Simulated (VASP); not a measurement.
Set up this calculation in VASP 6.6.1, as the native input.

```
Task                   : single point
Functional             : LDA
Potentials or basis    : VASP PAW LDA potentials, release 64 (Te, Mo_sv)
Cutoff                 : 520 eV
k mesh                 : 12 × 12 × 2
Occupations            : gaussian, width 0.05 eV
Spin                   : no spin polarisation
Dipole correction      : no
Further INCAR settings : ALGO = Normal; EDIFF = 1e-06; NBANDS = 20
```

The structure of Te2Mo lies in POSCAR:

```
Te2Mo
1.0
    3.5358789820      0.0000000000      0.0000000000
   -1.7679394910      3.0021186501      0.0000000000
    0.0000000000      0.0000000000     17.5198113284
Te Mo
2 1
Direct
    0.3333333333      0.6666666667      0.8975342416
    0.3333333333      0.6666666667      0.1024657584
    0.0000000000      0.0000000000      0.0000000000
```

This cell differs from its parent crystal: strain +0.0200 x Voigt [1, 0, 0, 0, 0, 0].

These files were run (other wordings do the same):

INCAR

```
SYSTEM = Te2Mo
PREC     = Accurate       ! precision mode
ENCUT    = 520            ! plane-wave cutoff, eV
EDIFF    = 1E-6           ! SCF threshold, eV
ISMEAR   = 0              ! smearing method
SIGMA    = 0.05           ! smearing width, eV
LREAL    = .FALSE.        ! projectors in reciprocal space
LASPH    = .TRUE.         ! aspherical terms in the spheres
NELM     = 60             ! most SCF steps
ALGO     = Normal         ! electronic algorithm
ISIF     = 2              ! what is computed and relaxed
LWAVE    = .FALSE.        ! write WAVECAR
LCHARG   = .TRUE.         ! write CHGCAR
LELF     = .TRUE.         ! ELF
LVHAR    = .TRUE.       
NBANDS   = 20             ! bands
```

KPOINTS

```
Automatic mesh
0
G
  12 12 2
  0 0 0
```

Potentials or basis: VASP PAW LDA potentials, release 64 (Te, Mo_sv).

The run is started by

```console
$ cat potpaw_LDA.64/Te/POTCAR potpaw_LDA.64/Mo_sv/POTCAR > POTCAR
$ mpirun -np 1 vasp_std > vasp.out
```

Results of the run:

- Largest force: 0.156 eV/Å
- Band gap on the k mesh: 1.16 eV

Caveat: the cell differs from its parent crystal (strain +0.0200 x Voigt [1, 0, 0, 0, 0, 0]); there is no dipole correction, which matters where the two faces differ; spin-orbit coupling is left out, which moves the levels of the heavy elements.

It took 4 min on 1 thread of Intel(R) Xeon(R) 6975P-C (Granite Rapids), on a shared host, peak memory 0.47 GiB.
